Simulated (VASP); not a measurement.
# TaW5 (P4/mmm) in VASP: a series of runs

The runs below take TaW5 through single point, with PBE.

Everything below comes from runs of VASP 6.6.1. Logs are shortened: lines on timing, memory, paths and dates and some standing lists are left out, and cuts for length are marked.

## 1. The cell of the first run

Symmetry: P4/mmm, No. 123, tetragonal system. Conventional cell: a = 3.198 Å, b = 3.198 Å, c = 9.633 Å, α = 90.00°, β = 90.00°, γ = 90.00°. Ta (site symmetry 4/mmm) has 10 W at 2.80 to 3.22 Å and 4 Ta at 3.20 Å within 3.7 Å. W (site symmetry 4/mmm) has 14 W at 2.77 to 3.20 Å within 3.6 Å. Within 3.6 Å of W (site symmetry 4mm) lie 13 W at 2.75 to 3.20 Å and 1 Ta at 3.22 Å. Within 3.6 Å of W (site symmetry 4mm) lie 10 W at 2.75 to 3.30 Å and 4 Ta at 2.80 Å.

## 2. Single point, PBE

The input, INCAR:

```
SYSTEM = TaW5
ALGO     = Normal         ! electronic algorithm
EDIFF    = 1E-6           ! SCF threshold, eV
ENCUT    = 500            ! plane-wave cutoff, eV
GGA      = PE             ! functional
GGA_COMPAT= .FALSE.      
ISIF     = 2              ! what is computed and relaxed
ISMEAR   = 0              ! smearing method
LASPH    = .TRUE.         ! aspherical terms in the spheres
LCHARG   = .FALSE.        ! write CHGCAR
LREAL    = .FALSE.        ! projectors in reciprocal space
LWAVE    = .FALSE.        ! write WAVECAR
NBANDS   = 50             ! bands
NELM     = 120            ! most SCF steps
PREC     = Accurate       ! precision mode
SIGMA    = 0.1            ! smearing width, eV
```

The input, KPOINTS:

```
k-points
0
G
  12 12 4
  0 0 0
```

The input, POSCAR:

```
TaW5
1.0
    3.1984602000      0.0000000000      0.0000000000
    0.0000000000      3.1984602000      0.0000000000
    0.0000000000      0.0000000000      9.6333366000
Ta W
1 5
Direct
    0.5000000000      0.5000000000      0.5000000000
    0.0000000000      0.0000000000      0.0000000000
    0.5000000000      0.5000000000      0.1652670000
    0.0000000000      0.0000000000      0.3285640000
    0.0000000000      0.0000000000      0.6714360000
    0.5000000000      0.5000000000      0.8347330000
```

Potentials or basis: VASP PAW PBE potentials, release 64 (Ta_pv, W_sv).

The run is started by

```bash
$ cat potpaw_PBE.64/Ta_pv/POTCAR potpaw_PBE.64/W_sv/POTCAR > POTCAR
$ mpirun -np 1 vasp_std > vasp.out
```

OUTCAR:

```text
SYSTEM = TaW5
   EDIFF = 1E-6
   ENCUT = 500
   GGA = PE
   ISIF = 2
   ISMEAR = 0
   LASPH = .TRUE.
   LREAL = .FALSE.
   NELM = 120
   PREC = Accurate

 ion  position               nearest neighbor table
   1  0.500  0.500  0.500-   4 2.80   5 2.80   4 2.80   5 2.80   4 2.80   5 2.80   4 2.80   5 2.80
                             3 3.22   6 3.22
   2  0.000  0.000  0.000-   3 2.77   6 2.77   3 2.77   6 2.77   3 2.77   6 2.77   3 2.77   6 2.77
                             5 3.17   4 3.17
   3  0.500  0.500  0.165-   4 2.75   4 2.75   4 2.75   4 2.75   2 2.77   2 2.77   2 2.77   2 2.77
                             6 3.18   1 3.22
   4  0.000  0.000  0.329-   3 2.75   3 2.75   3 2.75   3 2.75   1 2.80   1 2.80   1 2.80   1 2.80
                             2 3.17   5 3.30
   5  0.000  0.000  0.671-   6 2.75   6 2.75   6 2.75   6 2.75   1 2.80   1 2.80   1 2.80   1 2.80
                             2 3.17   4 3.30
   6  0.500  0.500  0.835-   5 2.75   5 2.75   5 2.75   5 2.75   2 2.77   2 2.77   2 2.77   2 2.77
                             3 3.18   1 3.22

  LATTYP: Found a simple tetragonal cell.
 ALAT       =     3.1984602000
 C/A-ratio  =     3.0118669602

  Lattice vectors:

 A1 = (   3.1984602000,   0.0000000000,   0.0000000000)
 A2 = (   0.0000000000,   3.1984602000,   0.0000000000)
 A3 = (   0.0000000000,   0.0000000000,   9.6333366000)

Analysis of symmetry for initial positions (statically):
=====================================================================
 Subroutine PRICEL returns:
 Original cell was already a primitive cell.

 Routine SETGRP: Setting up the symmetry group for a
 simple tetragonal supercell.

 Subroutine GETGRP returns: Found 16 space group operations
 (whereof 16 operations were pure point group operations)
 out of a pool of 16 trial point group operations.

The static configuration has the point symmetry D_4h.

Analysis of symmetry for dynamics (positions and initial velocities):
=====================================================================
 Subroutine PRICEL returns:
 Original cell was already a primitive cell.

 Routine SETGRP: Setting up the symmetry group for a
 simple tetragonal supercell.

 Subroutine GETGRP returns: Found 16 space group operations
 (whereof 16 operations were pure point group operations)
 out of a pool of 16 trial point group operations.

The dynamic configuration has the point symmetry D_4h.

 Subroutine INISYM returns: Found 16 space group operations
 (whereof 16 operations are pure point group operations),
 and found     1 'primitive' translations

[... 109 lines left out ...]
   ISYM   =      2    0-nonsym 1-usesym 2-fastsym
   POTIM  = 0.5000    time-step for ionic-motion
   TEBEG  =    0.0;   TEEND  =   0.0 temperature during run
   PSTRESS=    0.0 pullay stress
   NELECT =      81.0000    total number of electrons
   NUPDOWN=      -1.0000    fix difference up-down
   EMIN   =  10.00;   EMAX   =-10.00  energy-range for DOS
   EFERMI =   0.00;   METHOD = LEGACY
   ISMEAR =     0;   SIGMA  =   0.10  broadening in eV -4-tet -1-fermi 0-gaus
   EFERMI_NEDOS =   21; number of points for ismear=-14 and -15
   IALGO  =     38    algorithm
   IMIX   =      4    mixing-type and parameters
     AMIX     =   0.40;   BMIX     =  1.00
     AMIX_MAG =   1.60;   BMIX_MAG =  1.00
  volume/ion in A,a.u.               =      16.43       110.84
  Fermi-wavevector in a.u.,A,eV,Ry     =   1.533499  2.897894 31.995740  2.351621
  Thomas-Fermi vector in A             =   2.640558
   LORBIT       =      0    0 simple, 1 ext, 2 COOP (PROOUT), +10 PAW based schemes
   GGA     = PE    functional components
   LHFCALC =     F    Hartree Fock is set to
   AEXX    =    0.0000 exact exchange contribution
   IVDW    =     0    specifies the selected vdW correction
   LEPSILON=     F    determine dielectric tensor
   LRPA    =     F    only Hartree local field effects (RPA)
 non-spin polarized calculation
 Gauss-broadening in eV      SIGMA  =   0.10
  energy-cutoff  :      500.00
  volume of cell :       98.55
 maximum number of plane-waves:      2532
 NGX is ok and might be reduce to    24

 number of electron      80.9999988 magnetization

 Free energy of the ion-electron system (eV)
  ---------------------------------------------------
  ext. energy  EPLUGINS =         0.00000000
  ---------------------------------------------------
  free energy    TOTEN  =       -76.96989014 eV

  energy without entropy =      -76.95636040  energy(sigma->0) =      -76.96312527

 E-fermi :  10.0581     XC(G=0): -13.3821

 val. band max:       10.0562345943   @ k =   0.1667   0.0000   0.0000
 cond. band min:      10.0588858406   @ k =   0.3333   0.0833   0.2500
 fundamental gap:      0.0026512463
 Fermi energy:        10.0581331030

 k-point     1 :       0.0000    0.0000    0.0000
  band No.  band energies     occupation
      1     -64.0169      2.00000
      2     -63.9192      2.00000
      3     -63.8666      2.00000
      4     -63.6343      2.00000
      5     -63.6325      2.00000
      6     -28.4345      2.00000
[... 1261 lines left out ...]
     49      13.3586      0.00000
     50      13.4319      0.00000

 [... further k-points ...]

------------------------ aborting loop because EDIFF is reached ----------------------------------------

  FORCE on cell =-STRESS in cart. coord.  units (eV):
  Direction    XX          YY          ZZ          XY          YZ          ZX
  --------------------------------------------------------------------------------------
  -------------------------------------------------------------------------------------
  Total        0.2383116      0.2383116      0.2578495      0.0000000      0.0000000     -0.0000000
  in kB        3.8743350      3.8743350      4.1919711      0.0000000      0.0000000     -0.0000000
  external PRESSURE =       3.9802137 kB  Pullay stress =       0.0000000 kB

 VOLUME and BASIS-vectors are now :
 -----------------------------------------------------------------------------
  energy-cutoff  :      500.00
  volume of cell :       98.55
      direct lattice vectors                 reciprocal lattice vectors
     3.198460200  0.000000000  0.000000000     0.312650443  0.000000000  0.000000000
     0.000000000  3.198460200  0.000000000     0.000000000  0.312650443  0.000000000
     0.000000000  0.000000000  9.633336600     0.000000000  0.000000000  0.103806193

 POSITION                                       TOTAL-FORCE (eV/Angst)
 -----------------------------------------------------------------------------------
      1.59923      1.59923      4.81667        -0.000000     -0.000000      0.000000
      0.00000      0.00000      0.00000        -0.000000     -0.000000      0.000000
      1.59923      1.59923      1.59207         0.000000     -0.000000     -0.003075
      0.00000      0.00000      3.16517        -0.000000     -0.000000      0.013972
      0.00000      0.00000      6.46817        -0.000000     -0.000000     -0.013972
      1.59923      1.59923      8.04126        -0.000000      0.000000      0.003075
 -----------------------------------------------------------------------------------
    total drift:                                0.000000     -0.000000      0.000000

  FREE ENERGIE OF THE ION-ELECTRON SYSTEM (eV)
  ---------------------------------------------------
  free  energy   TOTEN  =       -76.9698901448 eV

  energy  without entropy=      -76.9563604025  energy(sigma->0) =      -76.96312527
```

OSZICAR:

```text
N       E                     dE             d eps       ncg     rms          rms(c)
DAV:   1     0.104473119346E+04    0.10447E+04   -0.44155E+04  8400   0.182E+03
DAV:   2    -0.139644491214E+02   -0.10587E+04   -0.10280E+04  8612   0.592E+02
DAV:   3    -0.784039961346E+02   -0.64440E+02   -0.60601E+02  9912   0.134E+02
DAV:   4    -0.806643252974E+02   -0.22603E+01   -0.21958E+01 10128   0.221E+01
DAV:   5    -0.807244452133E+02   -0.60120E-01   -0.59893E-01 10270   0.345E+00    0.471E+01
DAV:   6    -0.778520550279E+02    0.28724E+01   -0.56803E+00 10858   0.171E+01    0.194E+01
DAV:   7    -0.777359888326E+02    0.11607E+00   -0.67168E+00 10810   0.182E+01    0.428E+00
DAV:   8    -0.769603970211E+02    0.77559E+00   -0.26419E+00 11088   0.109E+01    0.139E+00
DAV:   9    -0.769776571155E+02   -0.17260E-01   -0.32335E-01 10412   0.263E+00    0.133E+00
DAV:  10    -0.769713195652E+02    0.63376E-02   -0.58142E-02 10872   0.156E+00    0.432E-01
DAV:  11    -0.769702081567E+02    0.11114E-02   -0.42496E-03 10526   0.504E-01    0.246E-01
DAV:  12    -0.769700500801E+02    0.15808E-03   -0.37419E-03 10860   0.384E-01    0.222E-01
DAV:  13    -0.769698947115E+02    0.15537E-03   -0.96991E-04 10524   0.231E-01    0.644E-02
DAV:  14    -0.769698951693E+02   -0.45778E-06   -0.43576E-05 10632   0.499E-02    0.140E-02
DAV:  15    -0.769698899259E+02    0.52434E-05   -0.70781E-06 10040   0.184E-02    0.433E-03
DAV:  16    -0.769698901448E+02   -0.21891E-06   -0.51742E-07  5806   0.543E-03
   1 F= -.76969890E+02 E0= -.76963125E+02  d E =-.135297E-01
```

stdout:

```text
POSCAR found type information on POSCAR TaW
 POSCAR found :  2 types and       6 ions
 scaLAPACK will be used
 LDA part: xc-table for (Slater+PW92), standard interpolation
 POSCAR, INCAR and KPOINTS ok, starting setup
 FFT: planning ... GRIDC
 FFT: planning ... GRID_SOFT
 FFT: planning ... GRID
 WAVECAR not read
 entering main loop
```

Run time: 11 min. Hardware: 1 thread of Oxide Virtual Turin-like, shared host; peak memory 0.37 GiB.

Results:

```yaml
Free_energy: -76.9699 eV
Pressure: 0.4 GPa
Largest_force: 0.014 eV/Å
Band_gap_on_the_k_mesh: zero (an odd number of electrons rules out a gap without spin polarisation)
```

Forces on the atoms (eV/Å):
```
Ta   0.000  0.000  0.000
W    0.000  0.000  0.000
W    0.000  0.000 -0.003
W    0.000  0.000  0.014
W    0.000  0.000 -0.014
W    0.000  0.000  0.003
```

Levels at points of the mesh, in eV from the Fermi level:
| k point | band 38 | band 39 | band 40 | band 41 | band 42 | band 43 | band 44 | band 45 |
| --- | --- | --- | --- | --- | --- | --- | --- | --- |
| (0.00, 0.00, 0.00) | -0.48 | -0.48 | -0.38 | -0.22 | 0.14 | 0.75 | 1.19 | 1.19 |
| (0.50, 0.00, 0.00) | -0.65 | -0.51 | -0.26 | -0.23 | 0.02 | 0.12 | 1.56 | 1.74 |
| (0.50, 0.50, 0.00) | -1.36 | -1.36 | 0.95 | 0.95 | 2.33 | 2.35 | 3.02 | 3.06 |
| (0.00, 0.00, 0.50) | -0.80 | -0.25 | -0.21 | -0.21 | 0.16 | 0.16 | 1.50 | 1.58 |
| (0.50, 0.00, 0.50) | -1.24 | -0.94 | 0.62 | 0.64 | 0.72 | 0.90 | 0.92 | 0.95 |
| (0.50, 0.50, 0.50) | -0.06 | -0.06 | 0.16 | 0.16 | 2.38 | 2.41 | 2.90 | 2.92 |

Caveat: spin-orbit coupling is left out, which moves the levels of the heavy elements.

(Continued in part 2 of 2.)
